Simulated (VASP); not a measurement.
# PtSe2 (P-3m1) in VASP: single point with HSE06

Aim: the single point of PtSe2 with HSE06.

Program: VASP 6.6.1. These are calculated values, not measurements. Logs are shortened: lines on timing, memory, paths and dates and some standing lists are left out, and cuts for length are marked.

### 1 The cell of the first run

The structure is trigonal, space group P-3m1 (No. 164). The conventional cell has a = 3.729 Å, b = 3.729 Å, c = 5.277 Å, α = 90.00°, β = 90.00°, γ = 120.00°. Pt (site symmetry -3m) has 6 Se at 2.51 Å within 3.3 Å. Within 3.5 Å of Se (site symmetry 3m) lie 3 Pt at 2.51 Å and 6 Se at 3.37 to 3.44 Å.

### 2 Single point, HSE06

File POSCAR:

```
PtSe2
1.0
    3.7286503637      0.0000000000      0.0000000000
   -1.8643251819      3.2291059368      0.0000000000
    0.0000000000      0.0000000000      5.2771566385
Pt Se
1 2
Direct
    0.0000000000      0.0000000000      0.0000000000
    0.3333333333      0.6666666667      0.2462188963
    0.6666666667      0.3333333333      0.7537811037
```

File INCAR.step1:

```
ALGO     = Normal         # electronic algorithm
EDIFF    = 1E-5           # SCF threshold, eV
ENCUT    = 520            # plane-wave cutoff, eV
GGA      = PE             # functional
ISIF     = 2              # what is computed and relaxed
ISMEAR   = -1             # smearing method
KPAR     = 4            
LASPH    = T              # aspherical terms in the spheres
LREAL    = F              # projectors in reciprocal space
LWAVE    = T              # write WAVECAR
NBANDS   = 18             # bands
NELM     = 60             # most SCF steps
PREC     = Accurate       # precision mode
SIGMA    = 0.02           # smearing width, eV
```

File INCAR.step2:

```
ALGO     = Normal         # electronic algorithm
EDIFF    = 1E-6           # SCF threshold, eV
ENCUT    = 520            # plane-wave cutoff, eV
GGA      = PE             # functional
HFSCREEN = 0.2079         # screening, 1/A
ISIF     = 2              # what is computed and relaxed
ISMEAR   = -1             # smearing method
ISTART   = 1            
KPAR     = 4            
LASPH    = T              # aspherical terms in the spheres
LCHARG   = T              # write CHGCAR
LHFCALC  = T              # exact exchange
LREAL    = F              # projectors in reciprocal space
LVHAR    = T            
LWAVE    = F              # write WAVECAR
NBANDS   = 18             # bands
NELM     = 60             # most SCF steps
PREC     = Accurate       # precision mode
PRECFOCK = Normal       
SIGMA    = 0.02           # smearing width, eV
```

File KPOINTS:

```
k-points
0
Gamma
  6 6 4
```

Potentials or basis: VASP PAW PBE potentials, release 64 (Pt, Se).

Launch:

```sh
cat potpaw_PBE.64/Pt/POTCAR potpaw_PBE.64/Se/POTCAR > POTCAR
cp INCAR.step1 INCAR
mpirun -np 4 vasp_std > vasp.out
cp INCAR.step2 INCAR
mpirun -np 4 vasp_std > vasp.out
```

OUTCAR:

```text
EDIFF = 1E-6
   ENCUT = 520
   GGA = PE
   HFSCREEN = 0.2079
   ISIF = 2
   ISMEAR = -1
   ISTART = 1
   LASPH = T
   LHFCALC = T
   LREAL = F
   NELM = 60
   PREC = Accurate
   PRECFOCK = Normal

 ion  position               nearest neighbor table
   1  0.000  0.000  0.000-   2 2.51   3 2.51   3 2.51   2 2.51   3 2.51   2 2.51
   2  0.333  0.667  0.246-   1 2.51   1 2.51   1 2.51
   3  0.667  0.333  0.754-   1 2.51   1 2.51   1 2.51

  LATTYP: Found a hexagonal cell.
 ALAT       =     3.7286503637
 C/A-ratio  =     1.4152994043

  Lattice vectors:

 A1 = (   3.7286503637,   0.0000000000,   0.0000000000)
 A2 = (  -1.8643251819,   3.2291059368,   0.0000000000)
 A3 = (   0.0000000000,   0.0000000000,   5.2771566385)

Analysis of symmetry for initial positions (statically):
=====================================================================
 Subroutine PRICEL returns:
 Original cell was already a primitive cell.

 Routine SETGRP: Setting up the symmetry group for a
 hexagonal supercell.

 Subroutine GETGRP returns: Found 12 space group operations
 (whereof 12 operations were pure point group operations)
 out of a pool of 24 trial point group operations.

The static configuration has the point symmetry D_3d.

Analysis of symmetry for dynamics (positions and initial velocities):
=====================================================================
 Subroutine PRICEL returns:
 Original cell was already a primitive cell.

 Routine SETGRP: Setting up the symmetry group for a
 hexagonal supercell.

 Subroutine GETGRP returns: Found 12 space group operations
 (whereof 12 operations were pure point group operations)
 out of a pool of 24 trial point group operations.

The dynamic configuration has the point symmetry D_3d.

 Subroutine INISYM returns: Found 12 space group operations
 (whereof 12 operations are pure point group operations),
 and found     1 'primitive' translations

----------------------------------------------------------------------------------------

                                     Primitive cell
[... 91 lines left out ...]
   NELM   =     60;   NELMIN=  2; NELMDL=  0     # of ELM steps
   EDIFF  = 0.1E-05   stopping-criterion for ELM
   LREAL  =      F    real-space projection
   EDIFFG = 0.1E-04   stopping-criterion for IOM
   NSW    =      0    number of steps for IOM
   IBRION =     -1    ionic relax: 0-MD 1-quasi-New 2-CG
   NFREE  =      0    steps in history (QN), initial steepest desc. (CG)
   ISIF   =      2    stress and relaxation
   ISYM   =      3    0-nonsym 1-usesym 2-fastsym
   POTIM  = 0.5000    time-step for ionic-motion
   TEBEG  =    0.0;   TEEND  =   0.0 temperature during run
   PSTRESS=    0.0 pullay stress
   NELECT =      22.0000    total number of electrons
   NUPDOWN=      -1.0000    fix difference up-down
   EMIN   =  10.00;   EMAX   =-10.00  energy-range for DOS
   EFERMI =   0.00;   METHOD = LEGACY
   ISMEAR =    -1;   SIGMA  =   0.02  broadening in eV -4-tet -1-fermi 0-gaus
   EFERMI_NEDOS =   21; number of points for ismear=-14 and -15
   IALGO  =     38    algorithm
   IMIX   =      1    mixing-type and parameters
     AMIX     =   0.40;   BMIX     =  1.00
     AMIX_MAG =   1.60;   BMIX_MAG =  1.00
  volume/ion in A,a.u.               =      21.18       142.93
  Fermi-wavevector in a.u.,A,eV,Ry     =   1.149576  2.172384 17.980444  1.321525
  Thomas-Fermi vector in A             =   2.286245
   LORBIT       =      0    0 simple, 1 ext, 2 COOP (PROOUT), +10 PAW based schemes
   GGA     = PE    functional components
   LHFCALC =     T    Hartree Fock is set to
   PRECFOCK=normal    Normal, Fast or Accurate (Low or Medium for compatibility)
   ENCUT4O =  -1.0   cutoff for four orbital integrals eV
   NKREDX  =     1    reduce k-point grid by
   NKREDY  =     1    reduce k-point grid by
   NKREDZ  =     1    reduce k-point grid by
   AEXX    =    0.2500 exact exchange contribution
   HFSCREEN=    0.2079 screening length (either q_TF or 0.3 A-1)
   HFSCREENC=   0.2079 screening length for correlation (either q_TF or 0.3 A-1)
   ENCUTFOCK=  -1.0 apply spherical cutoff to Coloumb kernel
   IVDW    =     0    specifies the selected vdW correction
   LEPSILON=     F    determine dielectric tensor
   LRPA    =     F    only Hartree local field effects (RPA)
 non-spin polarized calculation
  energy-cutoff  :      520.00
  volume of cell :       63.54
 maximum number of plane-waves:      1728
  NGX = 24; NGY = 24; NGZ = 30

 number of electron      21.9999999 magnetization

 Free energy of the ion-electron system (eV)
  ---------------------------------------------------
  ext. energy  EPLUGINS =         0.00000000
  ---------------------------------------------------
  free energy    TOTEN  =       -17.22068732 eV

  energy without entropy =      -17.22062274  energy(sigma->0) =      -17.22065503

 E-fermi :   5.9829     XC(G=0):  -8.5879

 val. band max:        5.9044568322   @ k =   0.0000   0.0000   0.0000
 cond. band min:       6.0967794583   @ k =   0.3333   0.3333   0.0000
 fundamental gap:      0.1923226261
 Fermi energy:         5.9829468606

 k-point     1 :       0.0000    0.0000    0.0000
  band No.  band energies     occupation
      1     -11.3270      2.00000
      2      -8.5562      2.00000
      3      -2.2336      2.00000
      4      -1.3790      2.00000
      5      -1.3790      2.00000
      6       0.7906      2.00000
[... 481 lines left out ...]
      5      -1.1893      2.00000
      6       0.6078      2.00000
[... 10 lines left out ...]
     17      14.0507      0.00000
     18      16.5707      0.00000

------------------------ aborting loop because EDIFF is reached ----------------------------------------

  FORCE on cell =-STRESS in cart. coord.  units (eV):
  Direction    XX          YY          ZZ          XY          YZ          ZX
  --------------------------------------------------------------------------------------
  -------------------------------------------------------------------------------------
  Total       -0.3909899     -0.3909899     -0.1103833      0.0000000      0.0000000      0.0000000
  in kB       -9.8592124     -9.8592124     -2.7834290      0.0000000      0.0000000      0.0000000
  external PRESSURE =      -7.5006179 kB  Pullay stress =       0.0000000 kB

 VOLUME and BASIS-vectors are now :
 -----------------------------------------------------------------------------
  energy-cutoff  :      520.00
  volume of cell :       63.54
      direct lattice vectors                 reciprocal lattice vectors
     3.728650364  0.000000000  0.000000000     0.268193556  0.154841622  0.000000000
    -1.864325182  3.229105937  0.000000000     0.000000000  0.309683243  0.000000000
     0.000000000  0.000000000  5.277156639     0.000000000  0.000000000  0.189495986

 POSITION                                       TOTAL-FORCE (eV/Angst)
 -----------------------------------------------------------------------------------
      0.00000      0.00000      0.00000         0.000000      0.000000      0.000000
     -0.00000      2.15274      1.29934         0.000000     -0.000000     -0.326638
      1.86433      1.07637      3.97782        -0.000000      0.000000      0.326638
 -----------------------------------------------------------------------------------
    total drift:                               -0.000001      0.000000      0.000017

  FREE ENERGIE OF THE ION-ELECTRON SYSTEM (eV)
  ---------------------------------------------------
  free  energy   TOTEN  =       -17.2206873155 eV

  energy  without entropy=      -17.2206227357  energy(sigma->0) =      -17.22065503
```

OUTCAR.step1:

```text
EDIFF = 1E-5
   ENCUT = 520
   GGA = PE
   ISIF = 2
[... 727 lines left out ...]
      0.00000      0.00000      0.00000         0.000000      0.000000     -0.000000
     -0.00000      2.15274      1.29934         0.000000      0.000000      0.172421
      1.86433      1.07637      3.97782        -0.000000      0.000000     -0.172421
 -----------------------------------------------------------------------------------
    total drift:                               -0.000000      0.000000      0.000000

  FREE ENERGIE OF THE ION-ELECTRON SYSTEM (eV)
  ---------------------------------------------------
  free  energy   TOTEN  =       -14.2473835999 eV

  energy  without entropy=      -14.2466616527  energy(sigma->0) =      -14.24702263
```

It took 30 min on 4 MPI ranks of Intel Xeon Platinum 8375C at 2.90GHz (Ice Lake), shared host; peak memory 0.3 GiB.

What came out:

```yaml
Free_energy: -17.2207 eV
Pressure: -0.8 GPa
Largest_force: 0.327 eV/Å
Band_gap_on_the_k_mesh: 0.19 eV (least direct gap 1.39 eV)
```

Forces in eV/Å, atoms in the order of the input:
```
Pt   0.000  0.000  0.000
Se   0.000  0.000 -0.327
Se   0.000  0.000  0.327
```

Caveat: the PAW data sets were made with another functional, which shifts forces and pressure a little; spin-orbit coupling is left out, which moves the levels of the heavy elements. A k mesh can miss the band edges.
